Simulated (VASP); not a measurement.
# Ga18HN18 in VASP: a series of runs, part 2 of 2

VASP 6.6.1. The steps go on from the part before.

## (3) Single point, PBE+D3(BJ)

The input, INCAR:

```
  PREC = Accurate
  ENCUT = 520
  EDIFF = 1E-6
  ISMEAR = 0
  SIGMA = 0.03
  LREAL = Auto
  LASPH = T
  NELM = 120
  ALGO = Normal
  ISIF = 2
  LWAVE = F
  LCHARG = F
  GGA = PE
  IVDW = 12
  NBANDS = 368
  GGA_COMPAT = F
  NELMDL = -8
```

The input, KPOINTS:

```
regular mesh
0
Gamma
  1 1 1
```

The input, POSCAR:

```
Ga18HN18
1.0
    9.5670000000      0.0000000000      0.0000000000
    0.0000000000     10.3700000000      0.0000000000
    0.0000000000      0.0000000000     21.9440950296
Ga N H
36 36 2
Direct
    0.1666666700      0.0000000000      0.1139258600
    0.0000000000      0.2500000000      0.1558772400
    0.0023864500      0.0003520000      0.2403868100
    0.1677130000      0.2543223100      0.2814509000
    0.1737841200     -0.0042074200      0.3656966800
   -0.0005869700      0.2544342700      0.4095942800
    0.1666666700      0.5000000000      0.1139258600
    0.0000000000      0.7500000000      0.1558772400
   -0.0050608300      0.4993845500      0.2385557900
    0.1678799100      0.7485222600      0.2801173200
    0.1645579800      0.4989598300      0.3645224700
   -0.0054132400      0.7505132900      0.4070362200
    0.5000000000      0.0000000000      0.1139258600
    0.3333333300      0.2500000000      0.1558772400
    0.3380001600      0.0054847300      0.2413915200
    0.4994358000      0.2469023600      0.2831729200
    0.5000329300      0.0051664500      0.3658076300
    0.3345938800      0.2554478800      0.4057429700
    0.5000000000      0.5000000000      0.1139258600
    0.3333333300      0.7500000000      0.1558772400
    0.3345137200      0.4968194800      0.2401877200
    0.5041592500      0.7479906400      0.2815268100
    0.4978854400      0.5000920800      0.3647648600
    0.3354544800      0.7516680500      0.4073007400
    0.8333333300      0.0000000000      0.1139258600
    0.6666666700      0.2500000000      0.1558772400
    0.6701995500     -0.0031242000      0.2382112800
    0.8319604300      0.2485592100      0.2843692600
    0.8370587300      0.0009169000      0.3668930400
    0.6676661300      0.2524787800      0.4066954800
    0.8333333300      0.5000000000      0.1139258600
    0.6666666700      0.7500000000      0.1558772400
    0.6665434800      0.4966207500      0.2404953700
    0.8327954000      0.7522327600      0.2828571900
    0.8353406400      0.4953222100      0.3656008700
    0.6643523600      0.7508098100      0.4074513200
    0.1666666700      0.1885000000      0.1139258600
    0.0000000000      0.4385000000      0.1558772400
    0.0009817100      0.1860291300      0.2362897800
    0.1687162700      0.4410007800      0.2807167500
    0.1671525500      0.1895940100      0.3644204300
   -0.0062113400      0.4374935000      0.4077992500
    0.1666666700      0.6885000000      0.1139258600
    0.0000000000      0.9385000000      0.1558772400
   -0.0000883700      0.6897391500      0.2398709300
    0.1676151500      0.9366649300      0.2812354700
    0.1615547200      0.6898388100      0.3643937500
    0.0001628900      0.9406092300      0.4077618400
    0.5000000000      0.1885000000      0.1139258600
    0.3333333300      0.4385000000      0.1558772400
    0.3320690600      0.1920364900      0.2400647300
    0.5030625200      0.4395309500      0.2826973400
    0.4960160400      0.1913044300      0.3640303400
    0.3394281000      0.4373034200      0.4065636500
    0.5000000000      0.6885000000      0.1139258600
    0.3333333300      0.9385000000      0.1558772400
    0.3319687900      0.6938498500      0.2406991000
    0.5012777100      0.9362726600      0.2824685900
    0.5012417900      0.6853378200      0.3635954100
    0.3347111700      0.9389821800      0.4084536600
    0.8333333300      0.1885000000      0.1139258600
    0.6666666700      0.4385000000      0.1558772400
    0.6696438400      0.1887532800      0.2381046900
    0.8359810700      0.4356064200      0.2796195000
    0.8300901800      0.1904718300      0.3645357800
    0.6645043900      0.4371821600      0.4076094000
    0.8333333300      0.6885000000      0.1139258600
    0.6666666700      0.9385000000      0.1558772400
    0.6734501000      0.6923665200      0.2392752800
    0.8325826900      0.9416812700      0.2826271900
    0.8361874500      0.6894177000      0.3667091200
    0.6652040800      0.9357677500      0.4070249200
    0.3332799600      0.7510968700      0.4803968600
    0.3332008200      0.9357344900      0.4535942600
```

Potentials or basis: VASP PAW PBE potentials, release 64 (Ga_d, N, H).

On the command line:

```sh
> cat potpaw_PBE.64/Ga_d/POTCAR potpaw_PBE.64/N/POTCAR potpaw_PBE.64/H/POTCAR > POTCAR
> mpirun -np 1 vasp_gam > vasp.out
```

Wall time 1.5 h (1 thread of Intel Xeon 8259CL, shared host); peak memory 1.7 GiB.

The run converged. Its results:

- Free energy: -431.4077 eV
- Largest force: 2.735 eV/Å
- Dispersion energy per atom: -0.185 eV

Forces on the atoms (eV/Å):
```
Ga   0.026  1.965  1.526
Ga  -0.045 -0.930 -1.999
Ga  -0.234  0.217  0.207
Ga  -0.701 -0.161 -0.676
Ga  -2.067  0.130  0.633
Ga   0.107  1.015 -1.982
Ga  -0.028  2.042  1.467
Ga  -0.075 -1.051 -1.436
Ga   0.964  0.890  0.424
Ga  -0.574  0.230  0.272
Ga   0.318 -0.343  1.962
Ga   1.274  2.076 -1.244
Ga  -0.128  1.964  1.475
Ga  -0.015 -1.046 -1.739
Ga  -0.523 -0.509 -0.295
Ga   0.539  0.989 -1.771
Ga   1.116 -1.300  0.844
Ga  -0.510  1.921 -1.406
Ga   0.051  2.013  1.487
Ga  -0.007 -1.007 -1.328
Ga   0.262  1.287  0.142
Ga  -0.236  0.232 -0.567
Ga   0.633 -0.734  1.748
Ga  -0.416 -1.340  0.435
Ga   0.126  2.003  1.434
Ga   0.052 -0.952 -1.731
Ga  -0.357  0.931  0.967
Ga   0.491  0.187 -2.227
Ga  -0.612 -0.874  1.125
Ga  -0.459  1.872 -1.286
Ga  -0.039  2.062  1.344
Ga   0.113 -1.135 -1.683
Ga   0.296  1.005 -0.006
Ga   0.637  0.331 -0.492
Ga  -1.005 -0.163  1.002
Ga  -0.008  1.346 -1.665
N    0.086 -0.601  0.238
N    0.022 -0.625 -1.338
N   -0.008  0.498  2.452
N   -0.672 -0.209 -0.622
N   -0.103 -0.822  1.699
N    1.318 -0.495 -0.097
N    0.028 -0.697  0.272
N   -0.001 -0.595 -1.046
N   -0.300 -0.240  0.650
N    0.629  0.425 -0.190
N    0.553 -0.362  1.018
N    0.762 -0.692 -0.105
N   -0.018 -0.636  0.313
N    0.053 -0.560 -1.053
N    0.390 -0.163  0.841
N   -0.385 -0.566 -1.232
N    0.615 -1.098  2.041
N   -1.458 -0.487 -0.286
N    0.002 -0.651  0.338
N    0.099 -0.310 -0.833
N    0.930 -1.179  0.237
N   -0.063  0.597 -0.432
N   -0.092  0.263  1.125
N    0.446  0.471 -2.202
N   -0.050 -0.694  0.157
N   -0.066 -0.517 -1.059
N   -0.578 -0.282  1.643
N   -0.533  0.086  0.170
N    0.558 -1.058  2.198
N    0.328 -0.392 -0.499
N    0.005 -0.691  0.218
N   -0.020 -0.683 -1.424
N   -0.762 -0.875  0.886
N    0.443 -0.272 -0.723
N   -1.128 -1.186  0.821
N   -0.026 -0.025 -0.282
H    0.050 -0.622 -0.180
H   -0.024  0.784  1.329
```

Levels at points of the mesh, in eV from the Fermi level:
```
           k point  band 321  band 322  band 323  band 324  band 325  band 326  band 327  band 328  band 329  band 330
(0.00, 0.00, 0.00)     -0.46     -0.41     -0.40     -0.36     -0.14      0.23      1.04      1.20      1.27      1.32
```

Caveat: the k points lie up to 0.66 Å⁻¹ apart; there is no dipole correction, which matters where the two faces differ.
